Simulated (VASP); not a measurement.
# TaTi4 (I4/mmm) in VASP: single point with PBE

Aim: the single point of TaTi4 with PBE.

All numbers are computed with VASP 6.6.1; they aren't measurements. Logs are shortened: lines on timing, memory, paths and dates and some standing lists are left out, and cuts for length are marked.

## (1) The cell of the first run

The structure is tetragonal, space group I4/mmm (No. 139). Conventional cell: a = 5.004 Å, b = 5.004 Å, c = 7.794 Å, α = 90.00°, β = 90.00°, γ = 90.00°. Ti (site symmetry mmm) has 2 Ta at 2.50 Å and 4 Ti at 2.87 Å within 3.3 Å. Within 3.3 Å of Ti (site symmetry 4mm) lie 1 Ta at 2.50 Å and 5 Ti at 2.80 to 2.87 Å. Ta (site symmetry 4/mmm) has 6 Ti at 2.50 Å within 3.3 Å.

The cell was generated, and may not be a known phase.

## (2) Single point, PBE

The input, INCAR:

```
ALGO = Normal ; EDIFF = 1E-6
ENCUT = 500 ; GGA = PE
GGA_COMPAT = F ; ISIF = 2
ISMEAR = 0 ; LASPH = T
LCHARG = F ; LREAL = F
LWAVE = F ; NBANDS = 38
NELM = 120 ; PREC = Accurate
SIGMA = 0.2
```

The input, KPOINTS:

```
k-points
0
Gamma
  5 5 5
```

The input, POSCAR:

```
TaTi4
1.0
   -2.5020854809      2.5020854809      3.8972244246
    2.5020854809     -2.5020854809      3.8972244246
    2.5020854809      2.5020854809     -3.8972244246
Ti Ta
4 1
Direct
    0.5000000000      0.0000000000      0.5000000000
    0.0000000000      0.5000000000      0.5000000000
    0.3204477263      0.3204477263      0.0000000000
    0.6795522737      0.6795522737      0.0000000000
    0.0000000000      0.0000000000      0.0000000000
```

Potentials or basis: VASP PAW PBE potentials, release 64 (Ti_sv, Ta_pv).

On the command line:

```bash
cat potpaw_PBE.64/Ti_sv/POTCAR potpaw_PBE.64/Ta_pv/POTCAR > POTCAR
mpirun -np 1 vasp_std > vasp.out
```

OUTCAR:

```text
EDIFF = 1E-6
   ENCUT = 500
   GGA = PE
   ISIF = 2
   ISMEAR = 0
   LASPH = T
   LREAL = F
   NELM = 120
   PREC = Accurate

 ion  position               nearest neighbor table
   1  0.500  0.000  0.500-   5 2.50   5 2.50   4 2.87   4 2.87   3 2.87   3 2.87
   2  0.000  0.500  0.500-   5 2.50   5 2.50   4 2.87   4 2.87   3 2.87   3 2.87
   3  0.320  0.320  0.000-   5 2.50   4 2.80   2 2.87   1 2.87   1 2.87   2 2.87
   4  0.680  0.680  0.000-   5 2.50   3 2.80   1 2.87   2 2.87   1 2.87   2 2.87
   5  0.000  0.000  0.000-   3 2.50   4 2.50   1 2.50   2 2.50   2 2.50   1 2.50

  LATTYP: Found a body centered tetragonal cell.
 ALAT       =     5.0041709618
 C/A-ratio  =     1.5575904398

  Lattice vectors:

 A1 = (  -2.5020854809,   2.5020854809,   3.8972244246)
 A2 = (   2.5020854809,  -2.5020854809,   3.8972244246)
 A3 = (   2.5020854809,   2.5020854809,  -3.8972244246)

Analysis of symmetry for initial positions (statically):
=====================================================================
 Subroutine PRICEL returns:
 Original cell was already a primitive cell.

 Routine SETGRP: Setting up the symmetry group for a
 body centered tetragonal supercell.

 Subroutine GETGRP returns: Found 16 space group operations
 (whereof 16 operations were pure point group operations)
 out of a pool of 16 trial point group operations.

The static configuration has the point symmetry D_4h.

Analysis of symmetry for dynamics (positions and initial velocities):
=====================================================================
 Subroutine PRICEL returns:
 Original cell was already a primitive cell.

 Routine SETGRP: Setting up the symmetry group for a
 body centered tetragonal supercell.

 Subroutine GETGRP returns: Found 16 space group operations
 (whereof 16 operations were pure point group operations)
 out of a pool of 16 trial point group operations.

The dynamic configuration has the point symmetry D_4h.

 Subroutine INISYM returns: Found 16 space group operations
 (whereof 16 operations are pure point group operations),
 and found     1 'primitive' translations

----------------------------------------------------------------------------------------

                                     Primitive cell

  volume of cell :      97.5932

  direct lattice vectors                    reciprocal lattice vectors
    -2.502085481  2.502085481  3.897224425     0.000000000  0.199833301  0.128296435
     2.502085481 -2.502085481  3.897224425     0.199833301  0.000000000  0.128296435
     2.502085481  2.502085481 -3.897224425     0.199833301  0.199833301  0.000000000

  length of vectors
     5.263954951  5.263954951  5.263954951     0.237472784  0.237472784  0.282606964

  position of ions in fractional coordinates (direct lattice)
     0.500000000  0.000000000  0.500000000
     0.000000000  0.500000000  0.500000000
     0.320447726  0.320447726  0.000000000
     0.679552274  0.679552274  0.000000000
     0.000000000  0.000000000  0.000000000

  ion indices of the primitive-cell ions
   primitive index   ion index
                 1           1
                 2           2
                 3           3
                 4           4
                 5           5

----------------------------------------------------------------------------------------

 KPOINTS: k-points

Automatic generation of k-mesh.
 Grid dimensions read from file:
 generate k-points for:    5    5    5

 Generating k-lattice:

  Cartesian coordinates                     Fractional coordinates (reciprocal lattice)
     0.000000000  0.039966660  0.025659287     0.200000000  0.000000000  0.000000000
     0.039966660  0.000000000  0.025659287     0.000000000  0.200000000  0.000000000
     0.039966660  0.039966660  0.000000000     0.000000000  0.000000000  0.200000000

  Length of vectors
     0.047494557  0.047494557  0.056521393

  Shift w.r.t. Gamma in fractional coordinates (k-lattice)
     0.000000000  0.000000000  0.000000000

 Subroutine IBZKPT returns following result:
 ===========================================

 Found     18 irreducible k-points:

 Following reciprocal coordinates:
            Coordinates               Weight
  0.000000  0.000000  0.000000      1.000000
  0.200000 -0.000000  0.000000      8.000000
  0.400000  0.000000  0.000000      8.000000
  0.200000  0.200000  0.000000      8.000000
  0.400000  0.200000  0.000000     16.000000
 -0.400000  0.200000 -0.000000     16.000000
[... 10 lines left out ...]
 -0.400000  0.400000  0.400000      4.000000
 -0.400000 -0.400000  0.400000      2.000000
   k-points           NKPTS =     18   k-points in BZ     NKDIM =     18   number of bands    NBANDS=     38
   number of dos      NEDOS =    301   number of ions     NIONS =      5
   total plane-waves  NPLWV =  64000
   dimension x,y,z NGX =    40 NGY =   40 NGZ =   40
   dimension x,y,z NGXF=    80 NGYF=   80 NGZF=   80
   ions per type =               4   1
   NGX,Y,Z   is equivalent  to a cutoff of  12.63, 12.63, 12.63 a.u.
   NGXF,Y,Z  is equivalent  to a cutoff of  25.27, 25.27, 25.27 a.u.
 SYSTEM =  unknown system
   PREC   = accura    normal or accurate (medium, high low for compatibility)
   ISTART =      0    job   : 0-new  1-cont  2-samecut
   ICHARG =      2    charge: 1-file 2-atom 10-const
   ISPIN  =      1    spin polarized calculation?
   LNONCOLLINEAR =      F non collinear calculations
   LSORBIT =      F    spin-orbit coupling
   LASPH  =      T    aspherical Exc in radial PAW
   ENCUT  =  500.0 eV  36.75 Ry    6.06 a.u.   9.60  9.60  9.60*2*pi/ulx,y,z
   NELM   =    120;   NELMIN=  2; NELMDL= -5     # of ELM steps
   EDIFF  = 0.1E-05   stopping-criterion for ELM
   LREAL  =      F    real-space projection
   EDIFFG = 0.1E-04   stopping-criterion for IOM
   NSW    =      0    number of steps for IOM
   IBRION =     -1    ionic relax: 0-MD 1-quasi-New 2-CG
   NFREE  =      0    steps in history (QN), initial steepest desc. (CG)
   ISIF   =      2    stress and relaxation
   ISYM   =      2    0-nonsym 1-usesym 2-fastsym
   POTIM  = 0.5000    time-step for ionic-motion
   TEBEG  =    0.0;   TEEND  =   0.0 temperature during run
   PSTRESS=    0.0 pullay stress
   NELECT =      59.0000    total number of electrons
   NUPDOWN=      -1.0000    fix difference up-down
   EMIN   =  10.00;   EMAX   =-10.00  energy-range for DOS
   EFERMI =   0.00;   METHOD = LEGACY
   ISMEAR =     0;   SIGMA  =   0.20  broadening in eV -4-tet -1-fermi 0-gaus
   EFERMI_NEDOS =   21; number of points for ismear=-14 and -15
   IALGO  =     38    algorithm
   IMIX   =      4    mixing-type and parameters
     AMIX     =   0.40;   BMIX     =  1.00
     AMIX_MAG =   1.60;   BMIX_MAG =  1.00
  volume/ion in A,a.u.               =      19.52       131.72
  Fermi-wavevector in a.u.,A,eV,Ry     =   1.384264  2.615880 26.071306  1.916187
  Thomas-Fermi vector in A             =   2.508785
   LORBIT       =      0    0 simple, 1 ext, 2 COOP (PROOUT), +10 PAW based schemes
   GGA     = PE    functional components
   LHFCALC =     F    Hartree Fock is set to
   AEXX    =    0.0000 exact exchange contribution
   IVDW    =     0    specifies the selected vdW correction
   LEPSILON=     F    determine dielectric tensor
   LRPA    =     F    only Hartree local field effects (RPA)
 non-spin polarized calculation
 Gauss-broadening in eV      SIGMA  =   0.20
  energy-cutoff  :      500.00
  volume of cell :       97.59
 maximum number of plane-waves:      2497
 NGX is ok and might be reduce to    40
   NGX = 19   NGY = 19   NGZ = 19

 number of electron      59.0000000 magnetization

 Free energy of the ion-electron system (eV)
  ---------------------------------------------------
  ext. energy  EPLUGINS =         0.00000000
  ---------------------------------------------------
  free energy    TOTEN  =       -39.88900497 eV

  energy without entropy =      -39.77119071  energy(sigma->0) =      -39.83009784

 E-fermi :   6.5312     XC(G=0): -11.0725

 val. band max:        6.4889991115   @ k =  -0.2000   0.2000   0.2000
 cond. band min:       6.5314551570   @ k =  -0.4000   0.4000   0.2000
 fundamental gap:      0.0424560455
 Fermi energy:         6.5312237452

 k-point     1 :       0.0000    0.0000    0.0000
  band No.  band energies     occupation
      1     -50.3236      2.00000
      2     -50.2794      2.00000
      3     -50.1124      2.00000
      4     -50.1069      2.00000
      5     -27.6614      2.00000
      6     -27.6614      2.00000
[... 30 lines left out ...]
     37       8.6559      0.00000
     38       8.8537      0.00000

 k-point     2 :       0.2000   -0.0000    0.0000
  band No.  band energies     occupation
      1     -50.3213      2.00000
      2     -50.2796      2.00000
      3     -50.1134      2.00000
      4     -50.1088      2.00000
      5     -27.6603      2.00000
      6     -27.5247      2.00000
[... 30 lines left out ...]
     37       8.5093      0.00000
     38       8.7147      0.00000

 k-point     3 :       0.4000    0.0000    0.0000
  band No.  band energies     occupation
      1     -50.3174      2.00000
      2     -50.2799      2.00000
      3     -50.1153      2.00000
      4     -50.1118      2.00000
      5     -27.6585      2.00000
      6     -27.4404      2.00000
[... 30 lines left out ...]
     37       8.2722      0.00000
     38       8.4319      0.00000

 k-point     4 :       0.2000    0.2000    0.0000
  band No.  band energies     occupation
      1     -50.3189      2.00000
      2     -50.2797      2.00000
      3     -50.1145      2.00000
      4     -50.1110      2.00000
      5     -27.5267      2.00000
      6     -27.5229      2.00000
[... 30 lines left out ...]
     37       8.4472      0.00000
     38       8.6173      0.00000
[... 457 lines left out ...]
      4     -50.1075      2.00000
      5     -27.6656      2.00000
      6     -27.6656      2.00000
[... 30 lines left out ...]
     37       8.3427      0.00000
     38       8.5595      0.00000

 k-point    17 :      -0.4000    0.4000    0.4000
  band No.  band energies     occupation
      1     -50.3169      2.00000
      2     -50.2824      2.00000
      3     -50.1141      2.00000
      4     -50.1099      2.00000
      5     -27.6697      2.00000
      6     -27.5363      2.00000
[... 30 lines left out ...]
     37       8.5254      0.00000
     38       8.6523      0.00000

 k-point    18 :      -0.4000   -0.4000    0.4000
  band No.  band energies     occupation
      1     -50.3191      2.00000
      2     -50.2819      2.00000
      3     -50.1131      2.00000
      4     -50.1082      2.00000
      5     -27.6727      2.00000
      6     -27.6727      2.00000
[... 30 lines left out ...]
     37       8.2339      0.00000
     38       8.2495      0.00000

------------------------ aborting loop because EDIFF is reached ----------------------------------------

  FORCE on cell =-STRESS in cart. coord.  units (eV):
  Direction    XX          YY          ZZ          XY          YZ          ZX
  --------------------------------------------------------------------------------------
  -------------------------------------------------------------------------------------
  Total       -0.1157200     -0.1157200     -0.0263770      0.0000000     -0.0000000      0.0000000
  in kB       -1.8997620     -1.8997620     -0.4330279      0.0000000     -0.0000000      0.0000000
  external PRESSURE =      -1.4108506 kB  Pullay stress =       0.0000000 kB

 VOLUME and BASIS-vectors are now :
 -----------------------------------------------------------------------------
  energy-cutoff  :      500.00
  volume of cell :       97.59
      direct lattice vectors                 reciprocal lattice vectors
    -2.502085481  2.502085481  3.897224425     0.000000000  0.199833301  0.128296435
     2.502085481 -2.502085481  3.897224425     0.199833301  0.000000000  0.128296435
     2.502085481  2.502085481 -3.897224425     0.199833301  0.199833301  0.000000000

 POSITION                                       TOTAL-FORCE (eV/Angst)
 -----------------------------------------------------------------------------------
      0.00000      2.50209      0.00000         0.000000      0.000000      0.000000
      2.50209      0.00000      0.00000         0.000000      0.000000      0.000000
      0.00000      0.00000      2.49771        -0.000000     -0.000000      0.050247
      0.00000      0.00000      5.29674         0.000000      0.000000     -0.050247
      0.00000      0.00000      0.00000         0.000000      0.000000      0.000000
 -----------------------------------------------------------------------------------
    total drift:                                0.000000      0.000000     -0.000000

  FREE ENERGIE OF THE ION-ELECTRON SYSTEM (eV)
  ---------------------------------------------------
  free  energy   TOTEN  =       -39.8890049683 eV

  energy  without entropy=      -39.7711907072  energy(sigma->0) =      -39.83009784
```

Run time: 3 min. Hardware: 1 thread of Intel Xeon (Emerald Rapids), shared host; peak memory 0.26 GiB.

What came out:

| Item | Value |
| --- | --- |
| Free energy | -39.8890 eV |
| Pressure | -0.1 GPa |
| Largest force | 0.050 eV/Å |
| Band gap on the k mesh | zero (an odd number of electrons rules out a gap without spin polarisation) |

Forces in eV/Å, atoms in the order of the input:
```
Ti   0.000  0.000  0.000
Ti   0.000  0.000  0.000
Ti   0.000  0.000  0.050
Ti   0.000  0.000 -0.050
Ta   0.000  0.000  0.000
```

Levels at points of the mesh, in eV from the Fermi level:
| k point | band 27 | band 28 | band 29 | band 30 | band 31 | band 32 |
| --- | --- | --- | --- | --- | --- | --- |
| (0.00, 0.00, 0.00) | -0.60 | -0.60 | -0.33 | -0.31 | 0.61 | 0.71 |

Caveat: spin-orbit coupling is left out, which moves the levels of the heavy elements.

The gap in the log of VASP goes by the Fermi energy; the results here count the filled bands.